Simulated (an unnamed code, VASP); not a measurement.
## GaN: VASP beside the unnamed code

Contents of POSCAR:

```
GaN
1.0
    0.0532394735      2.2371887773      2.2313388257
    2.2632443438      0.0602518525      2.2243264467
    2.2504050465      2.2173371010      0.0730911498
Ga N
1 1
Direct
    0.0610147814      0.0634169470     -0.0827767912
    0.6889852186      0.6865830530      0.8327767912
```

The input INCAR.step1:

```
SYSTEM = GaN
PREC     = Accurate       ! precision mode
ENCUT    = 600            ! plane-wave cutoff, eV
ISMEAR   = 0              ! smearing method
SIGMA    = 0.05           ! smearing width, eV
LREAL    = .False.        ! projectors in reciprocal space
LASPH    = .True.         ! aspherical terms in the spheres
NELM     = 80             ! most SCF steps
GGA      = PE             ! functional
ALGO     = Normal         ! electronic algorithm
EDIFF    = 1E-4           ! SCF threshold, eV
LWAVE    = .True.         ! write WAVECAR
LCHARG   = .False.        ! write CHGCAR
```

File INCAR.step2:

```
SYSTEM = GaN
PREC     = Accurate       ! precision mode
ENCUT    = 600            ! plane-wave cutoff, eV
EDIFF    = 1E-7           ! SCF threshold, eV
ISMEAR   = 0              ! smearing method
SIGMA    = 0.05           ! smearing width, eV
LREAL    = .False.        ! projectors in reciprocal space
LASPH    = .True.         ! aspherical terms in the spheres
NELM     = 80             ! most SCF steps
ALGO     = Normal         ! electronic algorithm
ISIF     = 3              ! what is computed and relaxed
LWAVE    = .False.        ! write WAVECAR
LCHARG   = .False.        ! write CHGCAR
METAGGA  = R2SCAN         ! meta-GGA
LMIXTAU  = .True.       
IBRION   = 2              ! ionic algorithm
NSW      = 100            ! ionic steps
EDIFFG   = -0.01          ! ionic threshold
ISTART   = 1
```

File KPOINTS:

```
Automatic mesh
0
Gamma
  8 8 8
  0 0 0
```

Input for the unnamed code:

```yaml
crystal:
  lattice:
    - [0.0532394735, 2.2371887773, 2.2313388257]
    - [2.2632443438, 0.0602518525, 2.2243264467]
    - [2.2504050465, 2.217337101, 0.0730911498]
  atoms:
    - { symbol: Ga, position: [0.0610147814, 0.063416947, -0.0827767912] }
    - { symbol: "N", position: [0.6889852186, 0.686583053, 0.8327767912] }
basis:
  ecutwfc: 500
kpoints:
  mp_grid: { grid: [8, 8, 8] }
hamiltonian:
  xc: r2scan
scf:
  occupations: { method: gaussian, width: 0.05 }
output:
  forces: true
  stress: true
  eigenvalues: true
relax:
  adjacent_minimum: "off"
  f_tol: 0.01
  max_steps: 80
  cell: { stress_tol: 0.1 }
```

Change from the starting cell: all atoms moved at random, sigma 0.25 Å a component, cell strained at random, sigma 0.03; relaxed back.

Alike in both runs: task relaxation of cell and atoms; functional r2SCAN; k mesh 8 × 8 × 8; occupations gaussian, width 0.05 eV; no spin polarisation.

|  | VASP | unnamed code |
| --- | --- | --- |
| version | VASP 6.6.1 | unnamed code |
| potentials or method | VASP PAW PBE potentials, release 64 (Ga_d, N), cutoff 600 eV | scalar-relativistic, plane waves, PAW |
| valence electrons in the cell | 18 | 18 |

```csv
,VASP,unnamed code,unnamed code less VASP
"gap on the k mesh at the Fermi level, each at its own relaxed structure (eV)",2.12,2.17,+0.049
relaxed volume (Å³/atom),11.44,11.37,-0.066
relaxed cell length with the largest relative difference (Å),3.187,3.180,-0.0062
```

VASP's potentials were made for PBE, not for r2SCAN.

Run times:

|  | VASP | unnamed code |
| --- | --- | --- |
| wall time | not given | 36 s |
| run on | 1 core | 2 threads |
| processor | Intel Xeon 6975P-C (Granite Rapids) | Intel Xeon 6975P-C (Granite Rapids) |
| launch command | `mpirun -np 1 vasp_std > vasp.out` | `dft run input.yaml --threads 2 --pin off --max-ram 5120MiB --backend cpu --events-out ev --progress --plain --runs-dir out` |

Each run was timed once on a host shared with other jobs, which can slow it. The unnamed code's time covers its whole relaxation, of 7 steps. The unnamed code was a development build.
